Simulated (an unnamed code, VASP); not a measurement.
# C in VASP and in the unnamed code

```xyz
2
Lattice="0.0261 1.7707 1.7707 1.7707 0.0261 1.7707 1.7707 1.7707 0.0261" Properties=species:S:1:pos:R:3 pbc="T T T"
C     0.0006    0.0006    0.0006
C     0.8913    0.8913    0.8913
```

Change from the starting cell: epitaxial_111 strain -2.0%.

Alike in both runs: task single point; functional r2SCAN; k mesh 12 × 12 × 12; no spin polarisation.

|  | VASP | unnamed code |
| --- | --- | --- |
| version | VASP 6.6.1 | unnamed code |
| potentials or method | VASP PAW PBE potentials, release 64 (C_h) | plane waves, PAW |
| plane-wave cutoff (eV) | 1430 | 500 |
| occupations | gaussian, width 0.01 eV | fixed |
| valence electrons in the cell | 8 | 8 |

```tsv
	VASP	unnamed code	unnamed code less VASP
gap on the k mesh at the Fermi level (eV)	4.44	4.43	-0.002
pressure (GPa)	18.2	18.8	+0.68
traceless stress, the component that is largest in VASP (GPa)	-9.43	-9.42	+0.011
```

VASP's potentials were made for PBE, not for r2SCAN.

Cost of the runs:

- unnamed code: 1.6 s of wall time on 2 threads of an AMD EPYC 7R13 (Zen 3), started by `dft run input.yaml --threads 2 --pin off --max-ram 29491MiB --backend cpu --events-out ev --progress --plain --runs-dir out`.

Each run was timed once on a host shared with other jobs, which can slow it. A run may also have computed things that aren't shown. The unnamed code was a development build. These times show the scale of the cost.
